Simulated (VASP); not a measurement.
# Os in VASP: single point with PBE

Aim: the single point of Os with PBE.

Program: VASP 6.6.1. These are calculated values, not measurements. Logs are shortened: lines on timing, memory, paths and dates and some standing lists are left out, and cuts for length are marked.

## (1) The cell of the first run

The typed cell holds 2 atoms: a = 2.766 Å, b = 2.766 Å, c = 4.368 Å, α = 90.00°, β = 90.00°, γ = 120.00°.

## (2) Single point, PBE

Contents of POSCAR:

```
Os
1.0
    2.7664790000      0.0000000000      0.0000000000
   -1.3832400000      2.3958450000      0.0000000000
    0.0000000000      0.0000000000      4.3683170000
Os
2
Direct
    0.3333000000      0.6667000000      0.2500000000
    0.6666000000      0.3333000000      0.7500000000
```

Contents of INCAR.step1:

```
  PREC = Accurate
  ENCUT = 520
  EDIFF = 1E-6
  ISMEAR = -1
  SIGMA = 0.1
  LREAL = False
  LASPH = True
  NELM = 120
  ALGO = Normal
  ISIF = 2
  LWAVE = False
  LCHARG = True
  LMAXMIX = 4
  GGA = PE
  NBANDS = 15
  GGA_COMPAT = False
  NEDOS = 2001
  LORBIT = 11
```

Contents of KPOINTS.step1:

```
regular mesh
0
Gamma
  14 14 8
```

Contents of INCAR.step2:

```
  PREC = Accurate
  ENCUT = 520
  EDIFF = 1E-6
  ISMEAR = -5
  SIGMA = 0.1
  LREAL = False
  LASPH = True
  NELM = 120
  ALGO = Normal
  ISIF = 2
  LWAVE = False
  LCHARG = False
  LMAXMIX = 4
  GGA = PE
  LORBIT = 11
  NEDOS = 2001
  ICHARG = 11
  GGA_COMPAT = False
```

Contents of KPOINTS.step2:

```
regular mesh
0
Gamma
  21 21 12
```

Potentials or basis: VASP PAW PBE potentials, release 64 (Os).

Started as:

```bash
$ cat potpaw_PBE.64/Os/POTCAR > POTCAR
$ cp INCAR.step1 INCAR
$ cp KPOINTS.step1 KPOINTS
$ mpirun -np 1 vasp_std > vasp.out
$ cp INCAR.step2 INCAR
$ cp KPOINTS.step2 KPOINTS
$ mpirun -np 1 vasp_std > vasp.out
```

OUTCAR:

```text
PREC = Accurate
   ENCUT = 520
   EDIFF = 1E-6
   ISMEAR = -5
   LREAL = False
   LASPH = True
   NELM = 120
   ISIF = 2
   GGA = PE
   LORBIT = 11
   ICHARG = 11

 ion  position               nearest neighbor table
   1  0.333  0.667  0.250-   2 2.71   2 2.71   2 2.71   2 2.71   2 2.71   2 2.71
   2  0.667  0.333  0.750-   1 2.71   1 2.71   1 2.71   1 2.71   1 2.71   1 2.71

  LATTYP: Found a hexagonal cell.
 ALAT       =     2.7664790000
 C/A-ratio  =     1.5790168658

  Lattice vectors:

 A1 = (   2.7664790000,   0.0000000000,   0.0000000000)
 A2 = (  -1.3832400000,   2.3958450000,   0.0000000000)
 A3 = (   0.0000000000,   0.0000000000,   4.3683170000)

Analysis of symmetry for initial positions (statically):
=====================================================================
 Subroutine PRICEL returns:
 Original cell was already a primitive cell.

 Routine SETGRP: Setting up the symmetry group for a
 hexagonal supercell.

 Subroutine GETGRP returns: Found  8 space group operations
 (whereof  2 operations were pure point group operations)
 out of a pool of 24 trial point group operations.

The static configuration has the point symmetry C_2 .
 The point group associated with its full space group is D_2h.

Analysis of symmetry for dynamics (positions and initial velocities):
=====================================================================
 Subroutine PRICEL returns:
 Original cell was already a primitive cell.

 Routine SETGRP: Setting up the symmetry group for a
 hexagonal supercell.

 Subroutine GETGRP returns: Found  8 space group operations
 (whereof  2 operations were pure point group operations)
 out of a pool of 24 trial point group operations.

The dynamic configuration has the point symmetry C_2 .
 The point group associated with its full space group is D_2h.

 Subroutine INISYM returns: Found  8 space group operations
 (whereof  2 operations are pure point group operations),
 and found     1 'primitive' translations

----------------------------------------------------------------------------------------

                                     Primitive cell

  volume of cell :      28.9534

  direct lattice vectors                    reciprocal lattice vectors
     2.766479000  0.000000000  0.000000000     0.361470302  0.208694711  0.000000000
    -1.383240000  2.395845000  0.000000000     0.000000000  0.417389272  0.000000000
     0.000000000  0.000000000  4.368317000     0.000000000  0.000000000  0.228921115

  length of vectors
     2.766479000  2.766482634  4.368317000     0.417389820  0.417389272  0.228921115

  position of ions in fractional coordinates (direct lattice)
     0.333300000  0.666700000  0.250000000
     0.666600000  0.333300000  0.750000000

  ion indices of the primitive-cell ions
   primitive index   ion index
                 1           1
                 2           2

----------------------------------------------------------------------------------------

 KPOINTS: regular mesh

Automatic generation of k-mesh.
 Grid dimensions read from file:
 generate k-points for:   21   21   12

 Generating k-lattice:

  Cartesian coordinates                     Fractional coordinates (reciprocal lattice)
     0.017212872  0.009937843  0.000000000     0.047619048  0.000000000  0.000000000
     0.000000000  0.019875680  0.000000000     0.000000000  0.047619048  0.000000000
     0.000000000  0.000000000  0.019076760     0.000000000  0.000000000  0.083333333

  Length of vectors
     0.019875706  0.019875680  0.019076760

  Shift w.r.t. Gamma in fractional coordinates (k-lattice)
     0.000000000  0.000000000  0.000000000

 TETIRR: Found  13338 inequivalent tetrahedra from    31752

 Subroutine IBZKPT returns following result:
 ===========================================

 Found    847 irreducible k-points:

 Following reciprocal coordinates:
            Coordinates               Weight
  0.000000  0.000000  0.000000      1.000000
  0.047619 -0.000000  0.000000      4.000000
  0.000000  0.047619  0.000000      2.000000
  0.095238  0.000000  0.000000      4.000000
  0.000000  0.095238  0.000000      2.000000
  0.142857  0.000000  0.000000      4.000000
[... 16 lines left out ...]
 -0.095238  0.047619  0.000000      2.000000
  0.095238  0.047619  0.000000      4.000000
 [... further k-points ...]
   k-points           NKPTS =    847   k-points in BZ     NKDIM =    847   number of bands    NBANDS=     12
   number of dos      NEDOS =   2001   number of ions     NIONS =      2
   total plane-waves  NPLWV =  18432
   dimension x,y,z NGX =    24 NGY =   24 NGZ =   32
   dimension x,y,z NGXF=    48 NGYF=   48 NGZF=   64
   ions per type =               2
   NGX,Y,Z   is equivalent  to a cutoff of  14.42, 14.42, 12.18 a.u.
   NGXF,Y,Z  is equivalent  to a cutoff of  28.84, 28.84, 24.36 a.u.
 SYSTEM =  unknown system
   PREC   = accura    normal or accurate (medium, high low for compatibility)
   ISTART =      0    job   : 0-new  1-cont  2-samecut
   ICHARG =     11    charge: 1-file 2-atom 10-const
   ISPIN  =      1    spin polarized calculation?
   LNONCOLLINEAR =      F non collinear calculations
   LSORBIT =      F    spin-orbit coupling
   LASPH  =      T    aspherical Exc in radial PAW
   ENCUT  =  520.0 eV  38.22 Ry    6.18 a.u.   5.14  5.14  8.12*2*pi/ulx,y,z
   NELM   =    120;   NELMIN=  2; NELMDL=  0     # of ELM steps
   EDIFF  = 0.1E-05   stopping-criterion for ELM
   LREAL  =      F    real-space projection
   EDIFFG = 0.1E-04   stopping-criterion for IOM
   NSW    =      0    number of steps for IOM
   IBRION =     -1    ionic relax: 0-MD 1-quasi-New 2-CG
   NFREE  =      0    steps in history (QN), initial steepest desc. (CG)
   ISIF   =      2    stress and relaxation
   ISYM   =      2    0-nonsym 1-usesym 2-fastsym
   POTIM  = 0.5000    time-step for ionic-motion
   TEBEG  =    0.0;   TEEND  =   0.0 temperature during run
   PSTRESS=    0.0 pullay stress
   NELECT =      16.0000    total number of electrons
   NUPDOWN=      -1.0000    fix difference up-down
   EMIN   =  10.00;   EMAX   =-10.00  energy-range for DOS
   EFERMI =   0.00;   METHOD = LEGACY
   ISMEAR =    -5;   SIGMA  =   0.10  broadening in eV -4-tet -1-fermi 0-gaus
   EFERMI_NEDOS =   21; number of points for ismear=-14 and -15
   IALGO  =     38    algorithm
   IMIX   =      4    mixing-type and parameters
     AMIX     =   0.40;   BMIX     =  1.00
     AMIX_MAG =   1.60;   BMIX_MAG =  1.00
  volume/ion in A,a.u.               =      14.48        97.69
  Fermi-wavevector in a.u.,A,eV,Ry     =   1.343429  2.538713 24.555818  1.804802
  Thomas-Fermi vector in A             =   2.471504
   LORBIT       =     11    0 simple, 1 ext, 2 COOP (PROOUT), +10 PAW based schemes
   GGA     = PE    functional components
   LHFCALC =     F    Hartree Fock is set to
   AEXX    =    0.0000 exact exchange contribution
   IVDW    =     0    specifies the selected vdW correction
   LEPSILON=     F    determine dielectric tensor
   LRPA    =     F    only Hartree local field effects (RPA)
 non-spin polarized calculation
 Fermi weights with tetrahedron method with Bloechl corrections
  energy-cutoff  :      520.00
  volume of cell :       28.95
 maximum number of plane-waves:       796
 NGX is ok and might be reduce to    24

 number of electron      15.9999999 magnetization

 Free energy of the ion-electron system (eV)
  ---------------------------------------------------
  ext. energy  EPLUGINS =         0.00000000
  ---------------------------------------------------
  free energy    TOTEN  =       -22.49169192 eV

  energy without entropy =      -22.49169192  energy(sigma->0) =      -22.49169192

 E-fermi :   8.9757     XC(G=0): -13.8607

 val. band max:        8.9903211184   @ k =   0.3810   0.0000   0.3333
 cond. band min:       8.9540003139   @ k =   0.0000   0.2857   0.1667
 fundamental gap:     -0.0363208045
 Fermi energy:         8.9757403913

 k-point     1 :       0.0000    0.0000    0.0000
  band No.  band energies     occupation
      1      -1.6783      2.00000
      2       1.4846      2.00000
      3       6.0511      2.00000
      4       6.0514      2.00000
      5       6.2957      2.00000
      6       6.8470      2.00000
      7       6.8474      2.00000
      8       7.4583      2.00000
      9       7.4594      2.00000
     10       8.9878      1.99875
     11      10.5515      0.00000
     12      10.5529      0.00000

 k-point     2 :       0.0476   -0.0000    0.0000
  band No.  band energies     occupation
      1      -1.5895      2.00000
      2       1.5639      2.00000
      3       5.8320      2.00000
      4       6.1284      2.00000
      5       6.4913      2.00000
      6       6.7933      2.00000
      7       6.9193      2.00000
      8       7.3586      2.00000
      9       7.3955      2.00000
     10       8.5150      2.00008
     11      10.5961      0.00000
     12      11.1506      0.00000

 k-point     3 :       0.0000    0.0476    0.0000
  band No.  band energies     occupation
      1      -1.5895      2.00000
      2       1.5639      2.00000
      3       5.8318      2.00000
      4       6.1286      2.00000
      5       6.4912      2.00000
      6       6.7936      2.00000
      7       6.9190      2.00000
      8       7.3578      2.00000
      9       7.3963      2.00000
     10       8.5152      2.00008
     11      10.5951      0.00000
     12      11.1514      0.00000

 k-point     4 :       0.0952    0.0000    0.0000
  band No.  band energies     occupation
      1      -1.3282      2.00000
      2       1.7906      2.00000
      3       5.4956      2.00000
      4       6.3580      2.00000
      5       6.6160      2.00000
      6       6.8082      2.00000
      7       6.9583      2.00000
      8       7.1328      2.00000
      9       7.2229      2.00000
     10       7.9164      2.00000
     11      10.7113      0.00000
     12      12.2298      0.00000

 k-point     5 :       0.0000    0.0952    0.0000
  band No.  band energies     occupation
      1      -1.3282      2.00000
      2       1.7906      2.00000
      3       5.4954      2.00000
      4       6.3583      2.00000
      5       6.6158      2.00000
      6       6.8086      2.00000
      7       6.9579      2.00000
      8       7.1326      2.00000
      9       7.2236      2.00000
     10       7.9162      2.00000
     11      10.7105      0.00000
     12      12.2304      0.00000
[... 228 lines left out ...]
      1       2.0717      2.00000
      2       2.1991      2.00000
      3       2.8198      2.00000
      4       5.5793      2.00000
      5       6.0962      2.00000
      6       6.4983      2.00000
      7       7.1428      2.00000
      8      10.8258      0.00000
      9      11.3481      0.00000
     10      11.5110      0.00000
     11      12.8294      0.00000
     12      14.7518      0.00000

 k-point    22 :       0.0476    0.0476    0.0000
  band No.  band energies     occupation
      1      -1.4144      2.00000
      2       1.7173      2.00000
      3       5.5861      2.00000
      4       6.2852      2.00000
      5       6.6905      2.00000
      6       6.6916      2.00000
      7       7.0697      2.00000
      8       7.1646      2.00000
      9       7.2055      2.00000
     10       8.0630      2.00000
     11      10.6698      0.00000
     12      11.9273      0.00000

 k-point    23 :      -0.0952    0.0476    0.0000
  band No.  band energies     occupation
      1      -1.4144      2.00000
      2       1.7173      2.00000
      3       5.5862      2.00000
      4       6.2850      2.00000
      5       6.6903      2.00000
      6       6.6917      2.00000
      7       7.0698      2.00000
      8       7.1638      2.00000
      9       7.2063      2.00000
     10       8.0627      2.00000
     11      10.6708      0.00000
     12      11.9266      0.00000

 k-point    24 :       0.0952    0.0476    0.0000
  band No.  band energies     occupation
      1      -1.0741      2.00000
      2       2.0025      2.00000
      3       5.2556      2.00000
      4       6.5056      2.00000
      5       6.5660      2.00000
      6       6.5973      2.00000
      7       6.9642      2.00000
      8       6.9683      2.00000
      9       7.3745      2.00000
     10       7.7412      2.00000
     11      10.7935      0.00000
     12      12.9997      0.00000

 [... further k-points ...]

------------------------ aborting loop because EDIFF is reached ----------------------------------------

  FORCE on cell =-STRESS in cart. coord.  units (eV):
  Direction    XX          YY          ZZ          XY          YZ          ZX
  --------------------------------------------------------------------------------------
  -------------------------------------------------------------------------------------
  Total       -1.0178738     -1.0177767     -1.2320129      0.0000002      0.0000000      0.0000000
  in kB      -56.3253993    -56.3200275    -68.1750729      0.0000118      0.0000000      0.0000000
  external PRESSURE =     -60.2734999 kB  Pullay stress =       0.0000000 kB

 VOLUME and BASIS-vectors are now :
 -----------------------------------------------------------------------------
  energy-cutoff  :      520.00
  volume of cell :       28.95
      direct lattice vectors                 reciprocal lattice vectors
     2.766479000  0.000000000  0.000000000     0.361470302  0.208694711  0.000000000
    -1.383240000  2.395845000  0.000000000     0.000000000  0.417389272  0.000000000
     0.000000000  0.000000000  4.368317000     0.000000000  0.000000000  0.228921115

 POSITION                                       TOTAL-FORCE (eV/Angst)
 -----------------------------------------------------------------------------------
     -0.00014      1.59731      1.09208         0.000000     -0.001278      0.000000
      1.38310      0.79854      3.27624        -0.000000      0.001278     -0.000000
 -----------------------------------------------------------------------------------
    total drift:                               -0.000000     -0.000000     -0.000000

  FREE ENERGIE OF THE ION-ELECTRON SYSTEM (eV)
  ---------------------------------------------------
  free  energy   TOTEN  =       -22.4916919183 eV

  energy  without entropy=      -22.4916919183  energy(sigma->0) =      -22.49169192

 total charge

# of ion       s       p       d       tot
------------------------------------------
    1        0.646   0.747   5.971   7.364
    2        0.646   0.747   5.971   7.364
--------------------------------------------------
tot          1.291   1.495  11.942  14.728
```

Wall time 5.6 min (1 thread of Intel Xeon 8481C, shared host); peak memory 0.4 GiB.

What came out:

| Quantity | Value |
| --- | --- |
| Valence electrons inside the program's atomic spheres | Os 7.36 |

Caveat: spin-orbit coupling is left out, which moves the levels of the heavy elements.
